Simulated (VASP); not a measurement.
# Os (P6_3/mmc) in VASP: further runs

Os is run at these levels: r2SCAN; tasks: single point.

Program: VASP 6.6.1. These are calculated values, not measurements. Logs are shortened: lines on timing, memory, paths and dates and some standing lists are left out, and cuts for length are marked.

## 1. The cell of the first run

The structure is hexagonal, space group P6_3/mmc (No. 194). The conventional cell has a = 2.739 Å, b = 2.739 Å, c = 4.314 Å, α = 90.00°, β = 90.00°, γ = 120.00°. Os (site symmetry -6m2) has 12 Os at 2.67 to 2.74 Å within 3.5 Å.

## 2. Single point, r2SCAN

File POSCAR:

```
Os
1.0
    2.7393806551      0.0000000000      0.0000000000
   -1.3696903275      2.3723732379      0.0000000000
    0.0000000000      0.0000000000      4.3138178725
Os
2
Direct
    0.3333333333      0.6666666667      0.2500000000
    0.6666666667      0.3333333333      0.7500000000
```

File INCAR.step1:

```
SYSTEM = Os
PREC     = Accurate       ! precision mode
ENCUT    = 620            ! plane-wave cutoff, eV
ISMEAR   = 1              ! smearing method
SIGMA    = 0.6            ! smearing width, eV
LREAL    = .False.        ! projectors in reciprocal space
LASPH    = .True.         ! aspherical terms in the spheres
NELM     = 120            ! most SCF steps
NBANDS   = 23             ! bands
GGA      = PE             ! functional
ALGO     = Normal         ! electronic algorithm
EDIFF    = 1E-5           ! SCF threshold, eV
LWAVE    = .True.         ! write WAVECAR
LCHARG   = .False.        ! write CHGCAR
GGA_COMPAT= .False.
```

File INCAR.step2:

```
SYSTEM = Os
PREC     = Accurate       ! precision mode
ENCUT    = 620            ! plane-wave cutoff, eV
EDIFF    = 1E-6           ! SCF threshold, eV
ISMEAR   = 1              ! smearing method
SIGMA    = 0.6            ! smearing width, eV
LREAL    = .False.        ! projectors in reciprocal space
LASPH    = .True.         ! aspherical terms in the spheres
NELM     = 120            ! most SCF steps
ALGO     = Normal         ! electronic algorithm
ISIF     = 2              ! what is computed and relaxed
LWAVE    = .False.        ! write WAVECAR
LCHARG   = .False.        ! write CHGCAR
METAGGA  = R2SCAN         ! meta-GGA
LMIXTAU  = .True.       
NBANDS   = 23             ! bands
ISTART   = 1            
GGA_COMPAT= .False.
```

File KPOINTS:

```
regular mesh
0
Gamma
  13 13 7
  0 0 0
```

Potentials or basis: VASP PAW PBE potentials, release 64 (Os_sv_GW).

Started as:

```console
cat potpaw_PBE.64/Os_sv_GW/POTCAR > POTCAR
cp INCAR.step1 INCAR
mpirun -np 1 vasp_std > vasp.out
cp INCAR.step2 INCAR
mpirun -np 1 vasp_std > vasp.out
```

OUTCAR:

```text
SYSTEM = Os
   PREC = Accurate
   ENCUT = 620
   EDIFF = 1E-6
   ISMEAR = 1
   LREAL = .False.
   LASPH = .True.
   NELM = 120
   ISIF = 2
   METAGGA = R2SCAN
   ISTART = 1

 ion  position               nearest neighbor table
   1  0.333  0.667  0.250-   2 2.67   2 2.67   2 2.67   2 2.67   2 2.67   2 2.67
   2  0.667  0.333  0.750-   1 2.67   1 2.67   1 2.67   1 2.67   1 2.67   1 2.67

  LATTYP: Found a hexagonal cell.
 ALAT       =     2.7393806551
 C/A-ratio  =     1.5747420368

  Lattice vectors:

 A1 = (   2.7393806551,   0.0000000000,   0.0000000000)
 A2 = (  -1.3696903275,   2.3723732379,   0.0000000000)
 A3 = (   0.0000000000,   0.0000000000,   4.3138178725)

Analysis of symmetry for initial positions (statically):
=====================================================================
 Subroutine PRICEL returns:
 Original cell was already a primitive cell.

 Routine SETGRP: Setting up the symmetry group for a
 hexagonal supercell.

 Subroutine GETGRP returns: Found 24 space group operations
 (whereof 12 operations were pure point group operations)
 out of a pool of 24 trial point group operations.

The static configuration has the point symmetry D_3d.
 The point group associated with its full space group is D_6h.

Analysis of symmetry for dynamics (positions and initial velocities):
=====================================================================
 Subroutine PRICEL returns:
 Original cell was already a primitive cell.

 Routine SETGRP: Setting up the symmetry group for a
 hexagonal supercell.

 Subroutine GETGRP returns: Found 24 space group operations
 (whereof 12 operations were pure point group operations)
 out of a pool of 24 trial point group operations.

The dynamic configuration has the point symmetry D_3d.
 The point group associated with its full space group is D_6h.

 Subroutine INISYM returns: Found 24 space group operations
 (whereof 12 operations are pure point group operations),
 and found     1 'primitive' translations

----------------------------------------------------------------------------------------

                                     Primitive cell

  volume of cell :      28.0348

  direct lattice vectors                    reciprocal lattice vectors
     2.739380655  0.000000000  0.000000000     0.365046018  0.210759417  0.000000000
    -1.369690328  2.372373238  0.000000000     0.000000000  0.421518834  0.000000000
     0.000000000  0.000000000  4.313817872     0.000000000  0.000000000  0.231813217

  length of vectors
     2.739380655  2.739380655  4.313817872     0.421518834  0.421518834  0.231813217

  position of ions in fractional coordinates (direct lattice)
     0.333333333  0.666666667  0.250000000
     0.666666667  0.333333333  0.750000000

  ion indices of the primitive-cell ions
   primitive index   ion index
                 1           1
                 2           2

----------------------------------------------------------------------------------------

 KPOINTS: regular mesh

Automatic generation of k-mesh.
 Grid dimensions read from file:
 generate k-points for:   13   13    7

 Generating k-lattice:

  Cartesian coordinates                     Fractional coordinates (reciprocal lattice)
     0.028080463  0.016212263  0.000000000     0.076923077 -0.000000000  0.000000000
     0.000000000  0.032424526  0.000000000     0.000000000  0.076923077  0.000000000
     0.000000000  0.000000000  0.033116174     0.000000000  0.000000000  0.142857143

  Length of vectors
     0.032424526  0.032424526  0.033116174

  Shift w.r.t. Gamma in fractional coordinates (k-lattice)
     0.000000000  0.000000000  0.000000000

 Subroutine IBZKPT returns following result:
 ===========================================

 Found     84 irreducible k-points:

 Following reciprocal coordinates:
            Coordinates               Weight
  0.000000  0.000000  0.000000      1.000000
  0.076923 -0.000000  0.000000      6.000000
  0.153846  0.000000  0.000000      6.000000
  0.230769  0.000000  0.000000      6.000000
  0.307692  0.000000  0.000000      6.000000
  0.384615 -0.000000  0.000000      6.000000
[... 16 lines left out ...]
  0.076923 -0.000000  0.142857     12.000000
  0.153846  0.000000  0.142857     12.000000
 [... further k-points ...]
   k-points           NKPTS =     84   k-points in BZ     NKDIM =     84   number of bands    NBANDS=     23
   number of dos      NEDOS =    301   number of ions     NIONS =      2
   total plane-waves  NPLWV =  20736
   dimension x,y,z NGX =    24 NGY =   24 NGZ =   36
   dimension x,y,z NGXF=    48 NGYF=   48 NGZF=   72
   ions per type =               2
   NGX,Y,Z   is equivalent  to a cutoff of  14.56, 14.56, 13.87 a.u.
   NGXF,Y,Z  is equivalent  to a cutoff of  29.13, 29.13, 27.75 a.u.
 SYSTEM =  Os
   PREC   = accura    normal or accurate (medium, high low for compatibility)
   ISTART =      1    job   : 0-new  1-cont  2-samecut
   ICHARG =      0    charge: 1-file 2-atom 10-const
   ISPIN  =      1    spin polarized calculation?
   LNONCOLLINEAR =      F non collinear calculations
   LSORBIT =      F    spin-orbit coupling
   LASPH  =      T    aspherical Exc in radial PAW
   ENCUT  =  620.0 eV  45.57 Ry    6.75 a.u.   5.56  5.56  8.76*2*pi/ulx,y,z
   NELM   =    120;   NELMIN=  2; NELMDL=  0     # of ELM steps
   EDIFF  = 0.1E-05   stopping-criterion for ELM
   LREAL  =      F    real-space projection
[... 7 lines left out ...]
   TEBEG  =    0.0;   TEEND  =   0.0 temperature during run
   PSTRESS=    0.0 pullay stress
   NELECT =      32.0000    total number of electrons
   NUPDOWN=      -1.0000    fix difference up-down
   EMIN   =  10.00;   EMAX   =-10.00  energy-range for DOS
   EFERMI =   0.00;   METHOD = LEGACY
   ISMEAR =     1;   SIGMA  =   0.60  broadening in eV -4-tet -1-fermi 0-gaus
   EFERMI_NEDOS =   21; number of points for ismear=-14 and -15
   IALGO  =     38    algorithm
   IMIX   =      4    mixing-type and parameters
     AMIX     =   0.40;   BMIX     =  1.00
     AMIX_MAG =   1.60;   BMIX_MAG =  1.00
  volume/ion in A,a.u.               =      14.02        94.59
  Fermi-wavevector in a.u.,A,eV,Ry     =   1.710904  3.233141 39.826893  2.927194
  Thomas-Fermi vector in A             =   2.789117
   LORBIT       =      0    0 simple, 1 ext, 2 COOP (PROOUT), +10 PAW based schemes
   METAGGA = R2SCAN    functional components
   LHFCALC =     F    Hartree Fock is set to
   AEXX    =    0.0000 exact exchange contribution
   IVDW    =     0    specifies the selected vdW correction
   LEPSILON=     F    determine dielectric tensor
   LRPA    =     F    only Hartree local field effects (RPA)
 non-spin polarized calculation
 Methfessel and Paxton  Order N= 1 SIGMA  =   0.60
  energy-cutoff  :      620.00
  volume of cell :       28.03
 maximum number of plane-waves:      1008
 NGX is ok and might be reduce to    24

 number of electron      32.0000000 magnetization

 Free energy of the ion-electron system (eV)
  ---------------------------------------------------
  ext. energy  EPLUGINS =         0.00000000
  ---------------------------------------------------
  free energy    TOTEN  =      -108.18231097 eV

  energy without entropy =     -108.18788584  energy(sigma->0) =     -108.18416926

 E-fermi :  13.5912     XC(G=0): -16.0065

 val. band max:       13.5873924788   @ k =   0.3077   0.3077   0.2857
 cond. band min:      13.6850783282   @ k =   0.4615   0.0769   0.4286
 fundamental gap:      0.0976858494
 Fermi energy:        13.5911522227

 k-point     1 :       0.0000    0.0000    0.0000
  band No.  band energies     occupation
      1     -75.2255      2.00000
      2     -75.0938      2.00000
      3     -34.5975      2.00000
      4     -33.6015      2.00000
      5     -33.6015      2.00000
      6     -33.4105      2.00000
[... 15 lines left out ...]
     22      27.5213      0.00000
     23      30.0739      0.00000

 k-point     2 :       0.0769   -0.0000    0.0000
  band No.  band energies     occupation
      1     -75.2201      2.00000
      2     -75.0920      2.00000
      3     -34.5759      2.00000
      4     -33.6470      2.00000
      5     -33.6170      2.00000
      6     -33.4582      2.00000
[... 15 lines left out ...]
     22      28.0370      0.00000
     23      30.3887      0.00000

 k-point     3 :       0.1538    0.0000    0.0000
  band No.  band energies     occupation
      1     -75.2053      2.00000
      2     -75.0874      2.00000
      3     -34.5139      2.00000
      4     -33.7729      2.00000
      5     -33.6588      2.00000
      6     -33.5879      2.00000
[... 15 lines left out ...]
     22      29.2548      0.00000
     23      30.9824      0.00000

 k-point     4 :       0.2308    0.0000    0.0000
  band No.  band energies     occupation
      1     -75.1832      2.00000
      2     -75.0811      2.00000
      3     -34.4180      2.00000
      4     -33.9495      2.00000
      5     -33.7649      2.00000
      6     -33.7154      2.00000
[... 15 lines left out ...]
     22      28.6813      0.00000
     23      30.0903      0.00000

 k-point     5 :       0.3077    0.0000    0.0000
  band No.  band energies     occupation
      1     -75.1582      2.00000
      2     -75.0757      2.00000
      3     -34.3005      2.00000
      4     -34.1367      2.00000
      5     -33.9460      2.00000
      6     -33.7730      2.00000
[... 15 lines left out ...]
     22      25.9456      0.00000
     23      28.8143      0.00000

 k-point     6 :       0.3846   -0.0000    0.0000
  band No.  band energies     occupation
      1     -75.1350      2.00000
      2     -75.0736      2.00000
      3     -34.2912      2.00000
      4     -34.1803      2.00000
      5     -34.0913      2.00000
      6     -33.8194      2.00000
[... 15 lines left out ...]
     22      24.6232     -0.00000
     23      27.0039      0.00000

 k-point     7 :       0.4615    0.0000    0.0000
  band No.  band energies     occupation
      1     -75.1201      2.00000
      2     -75.0745      2.00000
      3     -34.3778      2.00000
      4     -34.1717      2.00000
      5     -34.0923      2.00000
      6     -33.8453      2.00000
[... 353 lines left out ...]
     22      25.8803      0.00000
     23      28.3505      0.00000

 k-point    21 :       0.3077    0.3077    0.0000
  band No.  band energies     occupation
      1     -75.0953      2.00000
      2     -75.0826      2.00000
      3     -34.2536      2.00000
      4     -34.0875      2.00000
      5     -34.0263      2.00000
      6     -33.9239      2.00000
[... 15 lines left out ...]
     22      26.9066      0.00000
     23      29.2542      0.00000

 k-point    22 :       0.0000    0.0000    0.1429
  band No.  band energies     occupation
      1     -75.2190      2.00000
      2     -75.1005      2.00000
      3     -34.5392      2.00000
      4     -33.5921      2.00000
      5     -33.5921      2.00000
      6     -33.4201      2.00000
[... 15 lines left out ...]
     22      27.0163      0.00000
     23      30.4994      0.00000

 k-point    23 :       0.0769   -0.0000    0.1429
  band No.  band energies     occupation
      1     -75.2139      2.00000
      2     -75.0986      2.00000
      3     -34.5208      2.00000
      4     -33.6362      2.00000
      5     -33.6072      2.00000
      6     -33.4911      2.00000
[... 15 lines left out ...]
     22      27.5260      0.00000
     23      30.8004      0.00000

 k-point    24 :       0.1538    0.0000    0.1429
  band No.  band energies     occupation
      1     -75.1993      2.00000
      2     -75.0932      2.00000
      3     -34.4682      2.00000
      4     -33.7569      2.00000
      5     -33.6479      2.00000
      6     -33.6283      2.00000
[... 15 lines left out ...]
     22      28.8095      0.00000
     23      30.9385      0.00000

 [... further k-points ...]

------------------------ aborting loop because EDIFF is reached ----------------------------------------

  FORCE on cell =-STRESS in cart. coord.  units (eV):
  Direction    XX          YY          ZZ          XY          YZ          ZX
  --------------------------------------------------------------------------------------
  -------------------------------------------------------------------------------------
  Total       -0.1650343     -0.1650343     -0.1465339     -0.0000000      0.0000000      0.0000000
  in kB       -9.4316498     -9.4316498     -8.3743566     -0.0000000      0.0000000      0.0000000
  external PRESSURE =      -9.0792187 kB  Pullay stress =       0.0000000 kB

 VOLUME and BASIS-vectors are now :
 -----------------------------------------------------------------------------
  energy-cutoff  :      620.00
  volume of cell :       28.03
      direct lattice vectors                 reciprocal lattice vectors
     2.739380655  0.000000000  0.000000000     0.365046018  0.210759417  0.000000000
    -1.369690328  2.372373238  0.000000000     0.000000000  0.421518834  0.000000000
     0.000000000  0.000000000  4.313817872     0.000000000  0.000000000  0.231813217

 POSITION                                       TOTAL-FORCE (eV/Angst)
 -----------------------------------------------------------------------------------
     -0.00000      1.58158      1.07845        -0.000000      0.000000      0.000000
      1.36969      0.79079      3.23536         0.000000     -0.000000      0.000000
 -----------------------------------------------------------------------------------
    total drift:                                0.000000     -0.000000      0.000000

  FREE ENERGIE OF THE ION-ELECTRON SYSTEM (eV)
  ---------------------------------------------------
  free  energy   TOTEN  =      -108.1823109745 eV

  energy  without entropy=     -108.1878858375  energy(sigma->0) =     -108.18416926
```

It took 3.7 min on 1 thread of Intel Xeon Platinum 8259CL at 2.50GHz (Skylake/Cascade Lake), shared host; peak memory 0.21 GiB.

What came out:

* Free energy: -108.1823 eV
* Pressure: -0.9 GPa
* Band gap on the k mesh: zero (bands 16 and 17 overlap by 3.99 eV)

Stress tensor (GPa, compression positive):
```
-0.94  0.00  0.00
 0.00 -0.94  0.00
 0.00  0.00 -0.84
```

Levels at points of the mesh, in eV from the Fermi level:
```
           k point  band 14  band 15  band 16  band 17  band 18  band 19
(0.00, 0.00, 0.00)    -2.33    -2.33    -1.71    -1.71    -0.04     1.70
```

Caveat: so wide a smearing shifts energies and pressures; the PAW data sets were made with another functional, which shifts forces and pressure a little; spin-orbit coupling is left out, which moves the levels of the heavy elements.

## 3. Single point, r2SCAN

POSCAR is that of step 2.

File INCAR.step1:

```
SYSTEM = Os
PREC = Accurate
ENCUT = 620
ISMEAR = -1
SIGMA = 0.1
LREAL = .FALSE.
LASPH = .TRUE.
NELM = 120
NBANDS = 23
GGA = PE
ALGO = Normal
EDIFF = 1E-5
LWAVE = .TRUE.
LCHARG = .FALSE.
GGA_COMPAT = .FALSE.
```

File INCAR.step2:

```
SYSTEM = Os
PREC = Accurate
ENCUT = 620
EDIFF = 1E-6
ISMEAR = -1
SIGMA = 0.1
LREAL = .FALSE.
LASPH = .TRUE.
NELM = 120
ALGO = Normal
ISIF = 2
LWAVE = .FALSE.
LCHARG = .FALSE.
METAGGA = R2SCAN
LMIXTAU = .TRUE.
NBANDS = 23
ISTART = 1
GGA_COMPAT = .FALSE.
```

File KPOINTS:

```
regular mesh
0
G
  11 11 6
  0 0 0
```

Potentials or basis: VASP PAW PBE potentials, release 64 (Os_sv_GW).

Started as:

```console
cat potpaw_PBE.64/Os_sv_GW/POTCAR > POTCAR
cp INCAR.step1 INCAR
mpirun -np 1 vasp_std > vasp.out
cp INCAR.step2 INCAR
mpirun -np 1 vasp_std > vasp.out
```

Run time: 73 s. Hardware: 1 thread of Intel Xeon 6975P-C (Granite Rapids), shared host; peak memory 0.19 GiB.

Results (log left out):

```
Free energy            : -108.1936 eV
Pressure               : -0.6 GPa
Band gap on the k mesh : zero (bands 16 and 17 overlap by 4.07 eV)
```

Stress tensor (GPa, compression positive):
```
-1.05  0.00  0.00
 0.00 -1.05  0.00
 0.00  0.00  0.39
```

Levels at points of the mesh, in eV from the Fermi level:
| k point | band 13 | band 14 | band 15 | band 16 | band 17 | band 18 | band 19 | band 20 |
| --- | --- | --- | --- | --- | --- | --- | --- | --- |
| (0.00, 0.00, 0.00) | -2.81 | -2.25 | -2.25 | -1.63 | -1.63 | 0.04 | 1.78 | 1.78 |
| (0.00, 0.00, 0.50) | -3.34 | -3.34 | -3.34 | -3.34 | 0.97 | 0.97 | 0.97 | 0.97 |

Caveat: the PAW data sets were made with another functional, which shifts forces and pressure a little; spin-orbit coupling is left out, which moves the levels of the heavy elements.

The gap in the log of VASP goes by the Fermi energy; the results here count the filled bands.